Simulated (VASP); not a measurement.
# TaCl2F (Cmmm) in VASP: relaxation of cell and atoms with PBE

Aim: the relaxation of cell and atoms of TaCl2F with PBE.

All numbers are computed with VASP 6.6.1; they aren't measurements. Logs are shortened: lines on timing, memory, paths and dates and some standing lists are left out, and cuts for length are marked.

**1. The cell of the first run**

The structure is orthorhombic, space group Cmmm (No. 65). Conventional cell: a = 6.046 Å, b = 6.236 Å, c = 5.501 Å, α = 90.00°, β = 90.00°, γ = 90.00°. Within 2.9 Å of Ta (site symmetry mmm) lie 4 Cl at 2.17 Å. Cl (site symmetry 2/m) has 2 Ta at 2.17 Å and 2 F at 2.17 Å within 2.9 Å. Within 2.9 Å of F (site symmetry mmm) lie 4 Cl at 2.17 Å.

The cell was generated, and may not be a known phase.

**2. Relaxation of cell and atoms, PBE**

Contents of INCAR:

```
SYSTEM = TaCl2F
  PREC = Accurate
  ENCUT = 600
  EDIFF = 1E-7
  ISMEAR = 0
  SIGMA = 0.15
  LREAL = .False.
  LASPH = .True.
  NELM = 120
  ALGO = Normal
  ISIF = 3
  LWAVE = .False.
  LCHARG = .False.
  GGA = PE
  IBRION = 2
  NSW = 36
  EDIFFG = -0.08
  GGA_COMPAT = .False.
  NELMIN = 4
```

Contents of KPOINTS:

```
regular mesh
0
Gamma
  3 3 3
  0 0 0
```

Contents of POSCAR:

```
TaCl2F
1.0
    3.0228469900     -3.1178962300      0.0000000000
    3.0228469900      3.1178962300      0.0000000000
    0.0000000000      0.0000000000      5.5009421700
Ta Cl F
1 2 1
Direct
    0.0000000000      0.0000000000      0.5000000000
    0.0000000000      0.5000000000      0.5000000000
    0.5000000000      0.0000000000      0.5000000000
    0.5000000000      0.5000000000      0.5000000000
```

Potentials or basis: VASP PAW PBE potentials, release 64 (Ta_pv, Cl, F).

The run is started by

```
cat potpaw_PBE.64/Ta_pv/POTCAR potpaw_PBE.64/Cl/POTCAR potpaw_PBE.64/F/POTCAR > POTCAR
mpirun -np 1 vasp_std > vasp.out
```

OUTCAR:

```text
SYSTEM = TaCl2F
   PREC = Accurate
   ENCUT = 600
   EDIFF = 1E-7
   ISMEAR = 0
   LREAL = .False.
   LASPH = .True.
   NELM = 120
   ISIF = 3
   GGA = PE
   IBRION = 2
   NSW = 36
   EDIFFG = -0.08
   NELMIN = 4

 ion  position               nearest neighbor table
   1  0.000  0.000  0.500-   2 2.17   3 2.17   2 2.17   3 2.17
   2  0.000  0.500  0.500-   1 2.17   4 2.17   1 2.17   4 2.17
   3  0.500  0.000  0.500-   1 2.17   4 2.17   4 2.17   1 2.17
   4  0.500  0.500  0.500-   2 2.17   3 2.17   3 2.17   2 2.17

  LATTYP: Found a base centered orthorhombic cell.
 ALAT       =     6.0456939800
 B/A-ratio  =     1.0314436160
 C/A-ratio  =     0.9098942467

  Lattice vectors:

 A1 = (   3.0228469900,  -3.1178962300,   0.0000000000)
 A2 = (   3.0228469900,   3.1178962300,   0.0000000000)
 A3 = (   0.0000000000,   0.0000000000,   5.5009421700)

Analysis of symmetry for initial positions (statically):
=====================================================================
 Subroutine PRICEL returns:
 Original cell was already a primitive cell.

 Routine SETGRP: Setting up the symmetry group for a
 base centered orthorhombic supercell.

 Subroutine GETGRP returns: Found  8 space group operations
 (whereof  8 operations were pure point group operations)
 out of a pool of  8 trial point group operations.

The static configuration has the point symmetry D_2h.

Analysis of symmetry for dynamics (positions and initial velocities):
=====================================================================
 Subroutine PRICEL returns:
 Original cell was already a primitive cell.

 Routine SETGRP: Setting up the symmetry group for a
 base centered orthorhombic supercell.

 Subroutine GETGRP returns: Found  8 space group operations
 (whereof  8 operations were pure point group operations)
 out of a pool of  8 trial point group operations.

The dynamic configuration has the point symmetry D_2h.

 Subroutine INISYM returns: Found  8 space group operations
 (whereof  8 operations are pure point group operations),
 and found     1 'primitive' translations

----------------------------------------------------------------------------------------

                                     Primitive cell

  volume of cell :     103.6919

  direct lattice vectors                    reciprocal lattice vectors
     3.022846990 -3.117896230  0.000000000     0.165406983 -0.160364542  0.000000000
     3.022846990  3.117896230  0.000000000     0.165406983  0.160364542  0.000000000
     0.000000000  0.000000000  5.500942170     0.000000000  0.000000000  0.181787041

  length of vectors
     4.342681295  4.342681295  5.500942170     0.230382847  0.230382847  0.181787041

  position of ions in fractional coordinates (direct lattice)
     0.000000000  0.000000000  0.500000000
     1.000000000  0.500000000  0.500000000
     0.500000000  1.000000000  0.500000000
     0.500000000  0.500000000  0.500000000

  ion indices of the primitive-cell ions
   primitive index   ion index
                 1           1
                 2           2
                 3           3
                 4           4

----------------------------------------------------------------------------------------

 KPOINTS: regular mesh

Automatic generation of k-mesh.
 Grid dimensions read from file:
 generate k-points for:    3    3    3

 Generating k-lattice:

  Cartesian coordinates                     Fractional coordinates (reciprocal lattice)
     0.055135661 -0.053454847  0.000000000     0.333333333 -0.000000000  0.000000000
     0.055135661  0.053454847  0.000000000    -0.000000000  0.333333333  0.000000000
     0.000000000  0.000000000  0.060595680     0.000000000  0.000000000  0.333333333

  Length of vectors
     0.076794282  0.076794282  0.060595680

  Shift w.r.t. Gamma in fractional coordinates (k-lattice)
     0.000000000  0.000000000  0.000000000

 Subroutine IBZKPT returns following result:
 ===========================================

 Found      8 irreducible k-points:

 Following reciprocal coordinates:
            Coordinates               Weight
  0.000000  0.000000  0.000000      1.000000
  0.333333 -0.000000  0.000000      4.000000
  0.333333  0.333333  0.000000      2.000000
 -0.333333  0.333333  0.000000      2.000000
  0.000000  0.000000  0.333333      2.000000
  0.333333 -0.000000  0.333333      8.000000
  0.333333  0.333333  0.333333      4.000000
 -0.333333  0.333333  0.333333      4.000000
   k-points           NKPTS =      8   k-points in BZ     NKDIM =      8   number of bands    NBANDS=     20
   number of dos      NEDOS =    301   number of ions     NIONS =      4
   total plane-waves  NPLWV =  62208
   dimension x,y,z NGX =    36 NGY =   36 NGZ =   48
   dimension x,y,z NGXF=    72 NGYF=   72 NGZF=   96
   ions per type =               1   2   1
   NGX,Y,Z   is equivalent  to a cutoff of  13.78, 13.78, 14.51 a.u.
   NGXF,Y,Z  is equivalent  to a cutoff of  27.56, 27.56, 29.01 a.u.
 SYSTEM =  TaCl2F
   PREC   = accura    normal or accurate (medium, high low for compatibility)
   ISTART =      0    job   : 0-new  1-cont  2-samecut
   ICHARG =      2    charge: 1-file 2-atom 10-const
   ISPIN  =      1    spin polarized calculation?
   LNONCOLLINEAR =      F non collinear calculations
   LSORBIT =      F    spin-orbit coupling
   LASPH  =      T    aspherical Exc in radial PAW
   ENCUT  =  600.0 eV  44.10 Ry    6.64 a.u.   8.67  8.67 10.99*2*pi/ulx,y,z
   NELM   =    120;   NELMIN=  4; NELMDL= -5     # of ELM steps
   EDIFF  = 0.1E-06   stopping-criterion for ELM
   LREAL  =      F    real-space projection
   EDIFFG = -.8E-01   stopping-criterion for IOM
   NSW    =     36    number of steps for IOM
   IBRION =      2    ionic relax: 0-MD 1-quasi-New 2-CG
   NFREE  =      1    steps in history (QN), initial steepest desc. (CG)
   ISIF   =      3    stress and relaxation
   ISYM   =      2    0-nonsym 1-usesym 2-fastsym
   POTIM  = 0.5000    time-step for ionic-motion
   TEBEG  =    0.0;   TEEND  =   0.0 temperature during run
   PSTRESS=    0.0 pullay stress
   NELECT =      32.0000    total number of electrons
   NUPDOWN=      -1.0000    fix difference up-down
   EMIN   =  10.00;   EMAX   =-10.00  energy-range for DOS
   EFERMI =   0.00;   METHOD = LEGACY
   ISMEAR =     0;   SIGMA  =   0.15  broadening in eV -4-tet -1-fermi 0-gaus
   EFERMI_NEDOS =   21; number of points for ismear=-14 and -15
   IALGO  =     38    algorithm
   IMIX   =      4    mixing-type and parameters
     AMIX     =   0.40;   BMIX     =  1.00
     AMIX_MAG =   1.60;   BMIX_MAG =  1.00
  volume/ion in A,a.u.               =      25.92       174.94
  Fermi-wavevector in a.u.,A,eV,Ry     =   1.106309  2.090621 16.652443  1.223920
  Thomas-Fermi vector in A             =   2.242808
   LORBIT       =      0    0 simple, 1 ext, 2 COOP (PROOUT), +10 PAW based schemes
   GGA     = PE    functional components
   LHFCALC =     F    Hartree Fock is set to
   AEXX    =    0.0000 exact exchange contribution
   IVDW    =     0    specifies the selected vdW correction
   LEPSILON=     F    determine dielectric tensor
   LRPA    =     F    only Hartree local field effects (RPA)
 conjugate gradient relaxation of ions
 non-spin polarized calculation
 Gauss-broadening in eV      SIGMA  =   0.15
  energy-cutoff  :      600.00
  volume of cell :      103.69
 maximum number of plane-waves:      3469
 NGX is ok and might be reduce to    36
   NGX = 17   NGY = 17   NGZ = 21

--------------------------------------- Ionic step        1  -------------------------------------------

 number of electron      31.9999999 magnetization

 Free energy of the ion-electron system (eV)
  ---------------------------------------------------
  ext. energy  EPLUGINS =         0.00000000
  ---------------------------------------------------
  free energy    TOTEN  =       -15.01921802 eV

  energy without entropy =      -14.98928819  energy(sigma->0) =      -15.00425310

------------------------ aborting loop because EDIFF is reached ----------------------------------------

  FORCE on cell =-STRESS in cart. coord.  units (eV):
  Direction    XX          YY          ZZ          XY          YZ          ZX
  --------------------------------------------------------------------------------------
  -------------------------------------------------------------------------------------
  Total       24.1759189     23.9755438     -0.9649835     -0.0000000      0.0000000      0.0000000
  in kB      373.5499448    370.4538831    -14.9102727     -0.0000000      0.0000000      0.0000000
  external PRESSURE =     243.0311851 kB  Pullay stress =       0.0000000 kB
[... 25 lines left out ...]
--------------------------------------- Ionic step        2  -------------------------------------------

 number of electron      32.0000021 magnetization

 E-fermi :  -1.9597     XC(G=0):  -6.1360

 val. band max:       -1.9602950719   @ k =   0.0000   0.0000   0.3333
 cond. band min:      -1.9490510754   @ k =   0.0000   0.0000   0.0000
 fundamental gap:      0.0112439965
 Fermi energy:        -1.9597060376

 k-point     1 :       0.0000    0.0000    0.0000
  band No.  band energies     occupation
      1     -38.5415      2.00000
      2     -38.5210      2.00000
      3     -38.2498      2.00000
      4     -21.2723      2.00000
      5     -17.1360      2.00000
      6     -16.9907      2.00000
[... 242 lines left out ...]
  FREE ENERGIE OF THE ION-ELECTRON SYSTEM (eV)
  ---------------------------------------------------
  free  energy   TOTEN  =       -17.1570422203 eV

  energy  without entropy=      -17.0752575343  energy(sigma->0) =      -17.11614988

 E-fermi :   4.0860     XC(G=0): -10.4576

 val. band max:        3.8844385795   @ k =   0.3333  -0.0000   0.3333
 cond. band min:       4.1438663461   @ k =   0.0000   0.0000   0.0000
 fundamental gap:      0.2594277666
 Fermi energy:         4.0859541994

 k-point     1 :       0.0000    0.0000    0.0000
  band No.  band energies     occupation
      1     -31.5213      2.00000
      2     -31.5137      2.00000
      3     -30.9705      2.00000
      4     -16.7999      2.00000
      5     -12.8556      2.00000
      6     -12.5573      2.00000
[... 173 lines left out ...]
     19       6.0988      0.00000
     20      10.0480      0.00000

 E-fermi :   3.7759     XC(G=0): -10.1211

 val. band max:        3.5342183584   @ k =  -0.3333   0.3333   0.3333
 cond. band min:       3.8054409456   @ k =   0.0000   0.0000   0.0000
 fundamental gap:      0.2712225872
 Fermi energy:         3.7758789009

 k-point     1 :       0.0000    0.0000    0.0000
  band No.  band energies     occupation
      1     -31.9637      2.00000
      2     -31.9598      2.00000
      3     -31.5359      2.00000
      4     -17.3545      2.00000
      5     -13.2786      2.00000
      6     -13.0315      2.00000
[... 173 lines left out ...]
     19       5.6619      0.00000
     20       9.4369      0.00000

[... ionic steps 4 to 18 ...]

--------------------------------------- Ionic step       19  -------------------------------------------

 number of electron      31.9999983 magnetization

------------------------ aborting loop because EDIFF is reached ----------------------------------------
[... 71 lines left out ...]
--------------------------------------- Ionic step       21  -------------------------------------------

 number of electron      31.9999983 magnetization

 Free energy of the ion-electron system (eV)
  ---------------------------------------------------
  ext. energy  EPLUGINS =         0.00000000
  ---------------------------------------------------
  free energy    TOTEN  =       -18.36131855 eV

  energy without entropy =      -18.34575735  energy(sigma->0) =      -18.35353795

 E-fermi :   3.4489     XC(G=0):  -9.9358

 val. band max:        3.2251239601   @ k =   0.3333   0.3333   0.3333
 cond. band min:       3.4964912759   @ k =   0.0000   0.0000   0.0000
 fundamental gap:      0.2713673158
 Fermi energy:         3.4489402608

 k-point     1 :       0.0000    0.0000    0.0000
  band No.  band energies     occupation
      1     -32.3224      2.00000
      2     -32.3222      2.00000
      3     -31.9312      2.00000
      4     -17.5560      2.00000
      5     -13.5138      2.00000
      6     -13.2982      2.00000
[... 204 lines left out ...]
  FREE ENERGIE OF THE ION-ELECTRON SYSTEM (eV)
  ---------------------------------------------------
  free  energy   TOTEN  =       -18.3613185525 eV

  energy  without entropy=      -18.3457573549  energy(sigma->0) =      -18.35353795

 reached required accuracy - stopping structural energy minimisation
```

Run time: 7.4 min. Hardware: 1 thread of Intel Xeon (Emerald Rapids), shared host; peak memory 0.26 GiB.

What came out:

* Free energy: -18.3613 eV
* Relaxed volume: 18.62 Å³/atom
* Relaxed cell: a = 4.794 Å, b = 4.794 Å, c = 3.241 Å, α = 90.00°, β = 90.00°, γ = 90.15°
* Space group after relaxing (to 0.1 Å): P4/mmm (No. 123)
* Energy gained by relaxing: 835.5 meV/atom
* Ionic steps: 21
* Pressure after relaxing: 0.0 GPa
* Band gap on the k mesh: zero (filled and empty bands touch)

Step by step:
| step | energy change (eV) | largest force (eV/Å) | pressure (GPa) | volume (Å³) |
| --- | --- | --- | --- | --- |
| 1 | 0.0000 | 0.0000 | 24.30 | 103.69 |
| 2 | 0.3697 | 0.0000 | -8.84 | 170.64 |
| 3 | -2.1378 | 0.0000 | -1.76 | 129.43 |
| 4 | -2.1535 | 0.0000 | -0.92 | 127.70 |
| 5 | -2.1559 | 0.0000 | -0.40 | 126.70 |
| 6 | -2.1554 | 0.0000 | -0.66 | 127.18 |
| 7 | -2.1656 | 0.0000 | -0.70 | 125.90 |
| 8 | -2.2091 | 0.0000 | -1.05 | 122.07 |
| 9 | -2.2955 | 0.0000 | -1.16 | 114.38 |
| 10 | -2.5765 | 0.0000 | -1.89 | 98.93 |
| 11 | -2.9579 | 0.0000 | 4.08 | 67.90 |
| 12 | -2.8132 | 0.0000 | -2.49 | 91.26 |
| 13 | -3.2423 | 0.0000 | -2.42 | 79.59 |
| 14 | -3.2916 | 0.0000 | -0.60 | 73.74 |
| 15 | -3.3025 | 0.0000 | -1.56 | 76.02 |
| 16 | -3.3001 | 0.0000 | 2.58 | 71.87 |
| 17 | -3.3139 | 0.0000 | 0.30 | 73.99 |
| 18 | -3.3242 | 0.0000 | 0.27 | 73.97 |
| 19 | -3.3404 | 0.0000 | 0.28 | 73.82 |
| 20 | -3.3407 | 0.0000 | 0.29 | 73.79 |
| 21 | -3.3421 | 0.0000 | -0.03 | 74.47 |

Final structure:
```xyz
4
Lattice="3.3851 -3.3940 0.0000 3.3851 3.3940 0.0000 0.0000 0.0000 3.2408" Properties=species:S:1:pos:R:3 pbc="T T T"
Ta    0.0000    0.0000    1.6204
Cl    1.6925    1.6970    1.6204
Cl    1.6925   -1.6970    1.6204
F     3.3851    0.0000    1.6204
```

Caveat: the k points lie up to 0.65 Å⁻¹ apart in the final cell; the volume moved by over 15 % at a fixed basis, so the end points are rough; the relaxation moved the vacuum too, so the length across it says nothing of the material; spin-orbit coupling is left out, which moves the levels of the heavy elements.

The gap in the log of VASP goes by the Fermi energy; the results here count the filled bands.